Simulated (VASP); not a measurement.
# CuCl (zinc blende type) in VASP: a series of runs

The runs below take CuCl (zinc blende type) through single point, with HSE06, PBE0.

Everything below comes from runs of VASP 6.6.1. Logs are shortened: lines on timing, memory, paths and dates and some standing lists are left out, and cuts for length are marked.

## Step 1: The cell of the first run

The structure is cubic, space group F-43m (No. 216). The conventional cell has a = 5.491 Å, b = 5.491 Å, c = 5.491 Å, α = 90.00°, β = 90.00°, γ = 90.00°. Within 3.1 Å of Cu (site symmetry -43m) lie 4 Cl at 2.38 Å. Within 3.1 Å of Cl (site symmetry -43m) lie 4 Cu at 2.38 Å.

## Step 2: Single point, HSE06

Contents of POSCAR:

```
CuCl
1.0
    0.0000000000      2.7456619844      2.7456619844
    2.7456619844      0.0000000000      2.7456619844
    2.7456619844      2.7456619844      0.0000000000
Cu Cl
1 1
Direct
    0.0000000000      0.0000000000      0.0000000000
    0.2500000000      0.2500000000      0.2500000000
```

Contents of INCAR.step1:

```
PREC = Accurate
ENCUT = 520
EDIFF = 1E-5
ISMEAR = -1
SIGMA = 0.05
LREAL = False
LASPH = True
NELM = 120
ALGO = Normal
ISIF = 2
LWAVE = True
GGA = PE
NBANDS = 16
GGA_COMPAT = False
```

Contents of INCAR.step2:

```
PREC = Accurate
ENCUT = 520
EDIFF = 1E-6
ISMEAR = -1
SIGMA = 0.05
LREAL = False
LASPH = True
NELM = 120
ALGO = Normal
ISIF = 2
LWAVE = False
LCHARG = True
GGA = PE
LHFCALC = True
HFSCREEN = 0.2079
PRECFOCK = Normal
LELF = True
LVHAR = True
ISTART = 1
NBANDS = 16
GGA_COMPAT = False
```

Contents of KPOINTS:

```
regular mesh
0
Gamma
  4 4 4
```

Potentials or basis: VASP PAW PBE potentials, release 64 (Cu, Cl).

The run is started by

```sh
$ cat potpaw_PBE.64/Cu/POTCAR potpaw_PBE.64/Cl/POTCAR > POTCAR
$ cp INCAR.step1 INCAR
$ mpirun -np 1 vasp_std > vasp.out
$ cp INCAR.step2 INCAR
$ mpirun -np 1 vasp_std > vasp.out
```

OUTCAR:

```text
PREC = Accurate
   ENCUT = 520
   EDIFF = 1E-6
   ISMEAR = -1
   LREAL = False
   LASPH = True
   NELM = 120
   ISIF = 2
   GGA = PE
   LHFCALC = True
   HFSCREEN = 0.2079
   PRECFOCK = Normal
   ISTART = 1

 ion  position               nearest neighbor table
   1  0.000  0.000  0.000-   2 2.38   2 2.38   2 2.38   2 2.38
   2  0.250  0.250  0.250-   1 2.38   1 2.38   1 2.38   1 2.38

  LATTYP: Found a face centered cubic cell.
 ALAT       =     5.4913239688

  Lattice vectors:

 A1 = (   0.0000000000,   2.7456619844,   2.7456619844)
 A2 = (   2.7456619844,   0.0000000000,   2.7456619844)
 A3 = (   2.7456619844,   2.7456619844,   0.0000000000)

Analysis of symmetry for initial positions (statically):
=====================================================================
 Subroutine PRICEL returns:
 Original cell was already a primitive cell.

 Routine SETGRP: Setting up the symmetry group for a
 face centered cubic supercell.

 Subroutine GETGRP returns: Found 24 space group operations
 (whereof 24 operations were pure point group operations)
 out of a pool of 48 trial point group operations.

The static configuration has the point symmetry T_d .

Analysis of symmetry for dynamics (positions and initial velocities):
=====================================================================
 Subroutine PRICEL returns:
 Original cell was already a primitive cell.

 Routine SETGRP: Setting up the symmetry group for a
 face centered cubic supercell.

 Subroutine GETGRP returns: Found 24 space group operations
 (whereof 24 operations were pure point group operations)
 out of a pool of 48 trial point group operations.

The dynamic configuration has the point symmetry T_d .

 Subroutine INISYM returns: Found 24 space group operations
 (whereof 24 operations are pure point group operations),
 and found     1 'primitive' translations

----------------------------------------------------------------------------------------

                                     Primitive cell

  volume of cell :      41.3972

  direct lattice vectors                    reciprocal lattice vectors
     0.000000000  2.745661984  2.745661984    -0.182105446  0.182105446  0.182105446
     2.745661984  0.000000000  2.745661984     0.182105446 -0.182105446  0.182105446
     2.745661984  2.745661984  0.000000000     0.182105446  0.182105446 -0.182105446

  length of vectors
     3.882952416  3.882952416  3.882952416     0.315415885  0.315415885  0.315415885

  position of ions in fractional coordinates (direct lattice)
     0.000000000  0.000000000  0.000000000
     0.250000000  0.250000000  0.250000000

  ion indices of the primitive-cell ions
   primitive index   ion index
                 1           1
                 2           2

----------------------------------------------------------------------------------------

 KPOINTS: regular mesh

Automatic generation of k-mesh.
 Grid dimensions read from file:
 generate k-points for:    4    4    4

 Generating k-lattice:

  Cartesian coordinates                     Fractional coordinates (reciprocal lattice)
    -0.045526361  0.045526361  0.045526361     0.250000000  0.000000000  0.000000000
     0.045526361 -0.045526361  0.045526361     0.000000000  0.250000000  0.000000000
     0.045526361  0.045526361 -0.045526361     0.000000000  0.000000000  0.250000000

  Length of vectors
     0.078853971  0.078853971  0.078853971

  Shift w.r.t. Gamma in fractional coordinates (k-lattice)
     0.000000000  0.000000000  0.000000000

 Subroutine IBZKPT returns following result:
 ===========================================

 Found      8 irreducible k-points:

 Following reciprocal coordinates:
            Coordinates               Weight
  0.000000  0.000000  0.000000      1.000000
  0.250000  0.000000  0.000000      8.000000
  0.500000  0.000000  0.000000      4.000000
  0.250000  0.250000  0.000000      6.000000
  0.500000  0.250000  0.000000     24.000000
 -0.250000  0.250000  0.000000     12.000000
  0.500000  0.500000  0.000000      3.000000
 -0.250000  0.500000  0.250000      6.000000
   k-points           NKPTS =      8   k-points in BZ     NKDIM =     64   number of bands    NBANDS=     16
   number of dos      NEDOS =    301   number of ions     NIONS =      2
   total plane-waves  NPLWV =  27000
   dimension x,y,z NGX =    30 NGY =   30 NGZ =   30
   dimension x,y,z NGXF=    60 NGYF=   60 NGZF=   60
   ions per type =               1   1
   NGX,Y,Z   is equivalent  to a cutoff of  12.84, 12.84, 12.84 a.u.
   NGXF,Y,Z  is equivalent  to a cutoff of  25.69, 25.69, 25.69 a.u.
 SYSTEM =  unknown system
   PREC   = accura    normal or accurate (medium, high low for compatibility)
   ISTART =      1    job   : 0-new  1-cont  2-samecut
   ICHARG =      0    charge: 1-file 2-atom 10-const
   ISPIN  =      1    spin polarized calculation?
   LNONCOLLINEAR =      F non collinear calculations
   LSORBIT =      F    spin-orbit coupling
   LASPH  =      T    aspherical Exc in radial PAW
   ENCUT  =  520.0 eV  38.22 Ry    6.18 a.u.   7.22  7.22  7.22*2*pi/ulx,y,z
   NELM   =    120;   NELMIN=  2; NELMDL=  0     # of ELM steps
   EDIFF  = 0.1E-05   stopping-criterion for ELM
   LREAL  =      F    real-space projection
   EDIFFG = 0.1E-04   stopping-criterion for IOM
   NSW    =      0    number of steps for IOM
   IBRION =     -1    ionic relax: 0-MD 1-quasi-New 2-CG
   NFREE  =      0    steps in history (QN), initial steepest desc. (CG)
   ISIF   =      2    stress and relaxation
   ISYM   =      3    0-nonsym 1-usesym 2-fastsym
   POTIM  = 0.5000    time-step for ionic-motion
   TEBEG  =    0.0;   TEEND  =   0.0 temperature during run
   PSTRESS=    0.0 pullay stress
   NELECT =      18.0000    total number of electrons
   NUPDOWN=      -1.0000    fix difference up-down
   EMIN   =  10.00;   EMAX   =-10.00  energy-range for DOS
   EFERMI =   0.00;   METHOD = LEGACY
   ISMEAR =    -1;   SIGMA  =   0.05  broadening in eV -4-tet -1-fermi 0-gaus
   EFERMI_NEDOS =   21; number of points for ismear=-14 and -15
   IALGO  =     38    algorithm
   IMIX   =      1    mixing-type and parameters
     AMIX     =   0.40;   BMIX     =  1.00
     AMIX_MAG =   1.60;   BMIX_MAG =  1.00
  volume/ion in A,a.u.               =      20.70       139.68
  Fermi-wavevector in a.u.,A,eV,Ry     =   1.240248  2.343729 20.928693  1.538216
  Thomas-Fermi vector in A             =   2.374697
   LORBIT       =      0    0 simple, 1 ext, 2 COOP (PROOUT), +10 PAW based schemes
   GGA     = PE    functional components
   LHFCALC =     T    Hartree Fock is set to
   PRECFOCK=normal    Normal, Fast or Accurate (Low or Medium for compatibility)
   ENCUT4O =  -1.0   cutoff for four orbital integrals eV
   NKREDX  =     1    reduce k-point grid by
   NKREDY  =     1    reduce k-point grid by
   NKREDZ  =     1    reduce k-point grid by
   AEXX    =    0.2500 exact exchange contribution
   HFSCREEN=    0.2079 screening length (either q_TF or 0.3 A-1)
   HFSCREENC=   0.2079 screening length for correlation (either q_TF or 0.3 A-1)
   ENCUTFOCK=  -1.0 apply spherical cutoff to Coloumb kernel
   IVDW    =     0    specifies the selected vdW correction
   LEPSILON=     F    determine dielectric tensor
   LRPA    =     F    only Hartree local field effects (RPA)
 non-spin polarized calculation
  energy-cutoff  :      520.00
  volume of cell :       41.40
 maximum number of plane-waves:      1139
 NGX is ok and might be reduce to    30
  NGX = 24; NGY = 24; NGZ = 24

 number of electron      17.9999991 magnetization

 Free energy of the ion-electron system (eV)
  ---------------------------------------------------
  ext. energy  EPLUGINS =         0.00000000
  ---------------------------------------------------
  free energy    TOTEN  =        -7.54005193 eV

  energy without entropy =       -7.54005193  energy(sigma->0) =       -7.54005193

 E-fermi :   3.2776     XC(G=0):  -7.5816

 val. band max:        2.1911169063   @ k =   0.0000   0.0000   0.0000
 cond. band min:       4.4795049612   @ k =   0.0000   0.0000   0.0000
 fundamental gap:      2.2883880548
 Fermi energy:         3.2776435999

 k-point     1 :       0.0000    0.0000    0.0000
  band No.  band energies     occupation
      1     -15.4953      2.00000
      2      -2.5371      2.00000
      3      -2.5371      2.00000
      4      -2.5371      2.00000
      5       0.5228      2.00000
      6       0.5228      2.00000
[... 8 lines left out ...]
     15      15.8837      0.00000
     16      16.7353      0.00000

 k-point     2 :       0.2500    0.0000    0.0000
  band No.  band energies     occupation
      1     -15.2891      2.00000
      2      -3.3005      2.00000
      3      -2.4981      2.00000
      4      -2.4981      2.00000
      5       0.5160      2.00000
      6       0.5160      2.00000
[... 8 lines left out ...]
     15      15.0513      0.00000
     16      16.2254      0.00000

 k-point     3 :       0.5000    0.0000    0.0000
  band No.  band energies     occupation
      1     -15.0678      2.00000
      2      -3.9812      2.00000
      3      -2.4680      2.00000
      4      -2.4680      2.00000
      5       0.5858      2.00000
      6       0.5858      2.00000
[... 8 lines left out ...]
     15      17.2866      0.00000
     16      17.2866      0.00000

 k-point     4 :       0.2500    0.2500    0.0000
  band No.  band energies     occupation
      1     -15.2216      2.00000
      2      -3.3657      2.00000
      3      -2.5309      2.00000
      4      -2.5309      2.00000
      5       0.3829      2.00000
      6       0.6026      2.00000
[... 8 lines left out ...]
     15      16.4323      0.00000
     16      19.9695      0.00000

 k-point     5 :       0.5000    0.2500    0.0000
  band No.  band energies     occupation
      1     -15.0015      2.00000
      2      -3.7101      2.00000
      3      -2.8162      2.00000
      4      -2.4878      2.00000
      5       0.4197      2.00000
      6       0.6090      2.00000
[... 8 lines left out ...]
     15      17.4082      0.00000
     16      18.3683      0.00000

 k-point     6 :      -0.2500    0.2500    0.0000
  band No.  band energies     occupation
      1     -15.0739      2.00000
      2      -3.5322      2.00000
      3      -2.9128      2.00000
      4      -2.4502      2.00000
      5       0.4721      2.00000
      6       0.5424      2.00000
[... 8 lines left out ...]
     15      17.1004      0.00000
     16      18.0950      0.00000

 k-point     7 :       0.5000    0.5000    0.0000
  band No.  band energies     occupation
      1     -14.9311      2.00000
      2      -3.9780      2.00000
      3      -2.5074      2.00000
      4      -2.5074      2.00000
      5       0.4485      2.00000
      6       0.6833      2.00000
[... 8 lines left out ...]
     15      17.2074      0.00000
     16      18.1541      0.00000

 k-point     8 :      -0.2500    0.5000    0.2500
  band No.  band energies     occupation
      1     -14.9288      2.00000
      2      -3.4049      2.00000
      3      -3.2220      2.00000
      4      -2.5548      2.00000
      5       0.4267      2.00000
      6       0.4355      2.00000
[... 8 lines left out ...]
     15      17.7667      0.00000
     16      17.9923      0.00000

------------------------ aborting loop because EDIFF is reached ----------------------------------------

  FORCE on cell =-STRESS in cart. coord.  units (eV):
  Direction    XX          YY          ZZ          XY          YZ          ZX
  --------------------------------------------------------------------------------------
  -------------------------------------------------------------------------------------
  Total       -0.3335614     -0.3335614     -0.3335614      0.0000000      0.0000000     -0.0000000
  in kB      -12.9096704    -12.9096704    -12.9096704      0.0000000      0.0000000     -0.0000000
  external PRESSURE =     -12.9096704 kB  Pullay stress =       0.0000000 kB

 VOLUME and BASIS-vectors are now :
 -----------------------------------------------------------------------------
  energy-cutoff  :      520.00
  volume of cell :       41.40
      direct lattice vectors                 reciprocal lattice vectors
     0.000000000  2.745661984  2.745661984    -0.182105446  0.182105446  0.182105446
     2.745661984  0.000000000  2.745661984     0.182105446 -0.182105446  0.182105446
     2.745661984  2.745661984  0.000000000     0.182105446  0.182105446 -0.182105446

 POSITION                                       TOTAL-FORCE (eV/Angst)
 -----------------------------------------------------------------------------------
      0.00000      0.00000      0.00000        -0.000000     -0.000000     -0.000000
      1.37283      1.37283      1.37283         0.000000      0.000000      0.000000
 -----------------------------------------------------------------------------------
    total drift:                               -0.000317     -0.000414     -0.000093

  FREE ENERGIE OF THE ION-ELECTRON SYSTEM (eV)
  ---------------------------------------------------
  free  energy   TOTEN  =        -7.5400519349 eV

  energy  without entropy=       -7.5400519349  energy(sigma->0) =       -7.54005193
```

Run time: 7.4 min. Hardware: 1 thread of Intel Xeon Platinum 8375C at 2.90GHz (Ice Lake), shared host; peak memory 0.27 GiB.

What came out:

```
Free energy            : -7.5401 eV
Pressure               : -1.3 GPa
Band gap on the k mesh : 2.29 eV
```

Caveat: the k points lie up to 0.50 Å⁻¹ apart; the PAW data sets were made with another functional, which shifts forces and pressure a little.

## Step 3: Single point, PBE0

This run uses another cell than the first one, of 19.90 Å³/atom.

Contents of POSCAR:

```
CuCl
1.0
    0.0000000000      2.7100000000      2.7100000000
    2.7100000000      0.0000000000      2.7100000000
    2.7100000000      2.7100000000      0.0000000000
Cu Cl
1 1
Direct
    0.0063913314      0.0063913314      0.0063913314
    0.2500000000      0.2500000000      0.2500000000
```

Contents of INCAR.step1:

```
  PREC = Accurate
  ENCUT = 520
  EDIFF = 1E-5
  ISMEAR = -1
  SIGMA = 0.05
  LREAL = F
  LASPH = T
  NELM = 120
  ALGO = Normal
  ISIF = 2
  LWAVE = T
  LCHARG = F
  NBANDS = 16
  GGA = PE
  GGA_COMPAT = F
```

Contents of INCAR.step2:

```
  PREC = Accurate
  ENCUT = 520
  EDIFF = 1E-6
  ISMEAR = -1
  SIGMA = 0.05
  LREAL = F
  LASPH = T
  NELM = 120
  ALGO = Normal
  ISIF = 2
  LWAVE = F
  LCHARG = F
  GGA = PE
  LHFCALC = T
  AEXX = 0.25
  PRECFOCK = Normal
  NBANDS = 16
  ISTART = 1
  GGA_COMPAT = F
```

KPOINTS is that of step 2.

Potentials or basis: VASP PAW PBE potentials, release 64 (Cu, Cl).

The run is started by

```sh
$ cat potpaw_PBE.64/Cu/POTCAR potpaw_PBE.64/Cl/POTCAR > POTCAR
$ cp INCAR.step1 INCAR
$ mpirun -np 1 vasp_std > vasp.out
$ cp INCAR.step2 INCAR
$ mpirun -np 1 vasp_std > vasp.out
```

It took 13 min on 1 thread of Intel Xeon Platinum 8375C at 2.90GHz (Ice Lake), shared host; peak memory 0.17 GiB.

It converged, with:

```yaml
Free_energy: -8.1183 eV
Pressure: 0.4 GPa
Largest_force: 0.147 eV/Å
Band_gap_on_the_k_mesh: 3.03 eV
```

Forces on the atoms (eV/Å):
```
Cu  -0.085 -0.085 -0.085
Cl   0.085  0.085  0.085
```

Stress tensor (GPa, compression positive):
```
0.39 0.54 0.54
0.54 0.39 0.54
0.54 0.54 0.39
```

Levels at points of the mesh, in eV from the valence-band top:
```tsv
k point	band 6	band 7	band 8	band 9	band 10	band 11	band 12	band 13
(0.00, 0.00, 0.00)	-1.90	-0.11	-0.11	0.00	3.03	9.40	9.40	9.41
(0.50, 0.00, 0.00)	-1.81	-1.75	-0.71	-0.66	5.48	9.34	9.63	9.91
(0.50, 0.50, 0.50)	-1.84	-1.82	-0.85	-0.85	5.56	9.46	9.85	9.85
(0.50, 0.50, 0.00)	-1.72	-1.65	-1.49	-1.40	5.73	7.12	11.42	13.87
```

Caveat: the k points lie up to 0.50 Å⁻¹ apart; the PAW data sets were made with another functional, which shifts forces and pressure a little.

## Step 4: Single point, PBE0

This run uses another cell than the first one, of 19.90 Å³/atom.

POSCAR is that of step 3.

Contents of INCAR.step1:

```
SYSTEM = CuCl
PREC = Accurate
ENCUT = 520
EDIFF = 1E-5
ISMEAR = -1
SIGMA = 0.05
LREAL = .False.
LASPH = .True.
NELM = 120
ALGO = Normal
ISIF = 2
LWAVE = .True.
NBANDS = 16
GGA = PE
GGA_COMPAT = .False.
```

Contents of INCAR.step2:

```
SYSTEM = CuCl
PREC = Accurate
ENCUT = 520
EDIFF = 1E-6
ISMEAR = -1
SIGMA = 0.05
LREAL = .False.
LASPH = .True.
NELM = 120
ALGO = Normal
ISIF = 2
LWAVE = .False.
LCHARG = .True.
GGA = PE
LHFCALC = .True.
AEXX = 0.25
PRECFOCK = Normal
LELF = .True.
LVHAR = .True.
NBANDS = 16
ISTART = 1
GGA_COMPAT = .False.
```

Contents of KPOINTS:

```
regular mesh
0
Gamma
  4 4 4
  0 0 0
```

The run is started by

```sh
$ cat potpaw_PBE.64/Cu/POTCAR potpaw_PBE.64/Cl/POTCAR > POTCAR
$ cp INCAR.step1 INCAR
$ mpirun -np 1 vasp_std > vasp.out
$ cp INCAR.step2 INCAR
$ mpirun -np 1 vasp_std > vasp.out
```

Wall time 12 min (1 thread of Intel Xeon Platinum 8375C at 2.90GHz (Ice Lake), shared host); peak memory 0.17 GiB.

It converged, with:

```
Free energy            : -8.1183 eV
Pressure               : 0.4 GPa
Largest force          : 0.147 eV/Å
Band gap on the k mesh : 3.03 eV
```

Forces on the atoms (eV/Å):
```
Cu  -0.085 -0.085 -0.085
Cl   0.085  0.085  0.085
```

Stress tensor (GPa, compression positive):
```
0.39 0.54 0.54
0.54 0.39 0.54
0.54 0.54 0.39
```

Levels at points of the mesh, in eV from the valence-band top:
```
           k point  band 7  band 8  band 9  band 10  band 11  band 12
(0.00, 0.00, 0.00)   -0.11   -0.11    0.00     3.03     9.40     9.40
(0.50, 0.00, 0.00)   -1.75   -0.71   -0.66     5.48     9.34     9.63
(0.50, 0.50, 0.50)   -1.82   -0.85   -0.85     5.56     9.46     9.85
(0.50, 0.50, 0.00)   -1.65   -1.49   -1.40     5.73     7.12    11.42
```

Caveat: the k points lie up to 0.50 Å⁻¹ apart; the PAW data sets were made with another functional, which shifts forces and pressure a little.
